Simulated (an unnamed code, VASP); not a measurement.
Two plane-wave programs on HfO2

The input POSCAR:

```
HfO2
1.0
    0.0000000000      2.5255312500      2.5575000000
    2.5894687500      0.0000000000      2.5575000000
    2.5894687500      2.5255312500      0.0000000000
Hf O
1 2
Direct
    0.0000000000      0.0000000000      0.0000000000
    0.2500000000      0.2500000000      0.2500000000
    0.7500000000      0.7500000000      0.7500000000
```

INCAR.step1

```
PREC = Accurate
ENCUT = 520
ISMEAR = 0
SIGMA = 0.05
LREAL = F
LASPH = T
NELM = 100
NBANDS = 18
GGA = PE
ALGO = Normal
EDIFF = 1E-4
LWAVE = T
LCHARG = F
```

INCAR.step2

```
PREC = Accurate
ENCUT = 520
EDIFF = 1E-7
ISMEAR = 0
SIGMA = 0.05
LREAL = F
LASPH = T
NELM = 100
ALGO = Normal
ISIF = 2
LWAVE = F
LCHARG = F
METAGGA = R2SCAN
LMIXTAU = T
NBANDS = 18
ISTART = 1
```

Contents of KPOINTS:

```
Automatic mesh
0
Gamma
  8 8 8
```

Input for the unnamed code:

```yaml
crystal:
  lattice:
    - [0.0, 2.52553125, 2.5575]
    - [2.58946875, 0.0, 2.5575]
    - [2.58946875, 2.52553125, 0.0]
  atoms:
    - { symbol: Hf, position: [0.0, 0.0, 0.0] }
    - { symbol: O, position: [0.25, 0.25, 0.25] }
    - { symbol: O, position: [0.75, 0.75, 0.75] }
basis:
  ecutwfc: 500
kpoints:
  mp_grid: { grid: [8, 8, 8] }
hamiltonian:
  xc: r2scan
scf:
  occupations: { method: gaussian, width: 0.05 }
output:
  forces: true
  stress: true
  eigenvalues: true
```

Change from the starting cell: strain +0.0125 x Voigt [1, -1, 0, 0, 0, 0], atoms carried along.

Alike in both runs: task single point; functional r2SCAN; k mesh 8 × 8 × 8; occupations gaussian, width 0.05 eV; no spin polarisation.

```csv
,VASP,unnamed code
version,VASP 6.6.1,unnamed code
potentials or method,"VASP PAW PBE potentials, release 64 (Hf_pv, O)","scalar-relativistic, plane waves, PAW"
plane-wave cutoff (eV),520,500
valence electrons in the cell,22,38
```

VASP gave:

| Property | Result |
| --- | --- |
| gap on the k mesh at the Fermi level (eV) | 4.05 |
| least direct gap on the mesh (eV) | 4.06 |
| pressure (GPa) | -12.0 |
| traceless stress, the component that is largest in VASP (GPa) | 6.00 |

What did the unnamed code give for the same quantities?

gap on the k mesh at the Fermi level (eV): 4.05; least direct gap on the mesh (eV): 4.06; pressure (GPa): -8.4; traceless stress, the component that is largest in VASP (GPa): 5.90.

VASP's potentials were made for PBE, not for r2SCAN. The functional is the same, so the differences come from potentials, cutoffs and numerics. VASP's potentials hold 22 valence electrons a cell and the unnamed code's 38, so a difference there can come from the potentials and not from the codes.

Spin-orbit coupling is off throughout.

Time and hardware:

- unnamed code: 4.7 s of wall time on 1 thread of an Intel Xeon 6975P-C (Granite Rapids), started by `dft run input.yaml --threads 1 --pin off --max-ram 2560MiB --backend cpu --events-out ev --progress --plain --runs-dir out`.

Each run was timed once on a host shared with other jobs, which can slow it. A time includes anything else that the run computed. The unnamed code was a development build.
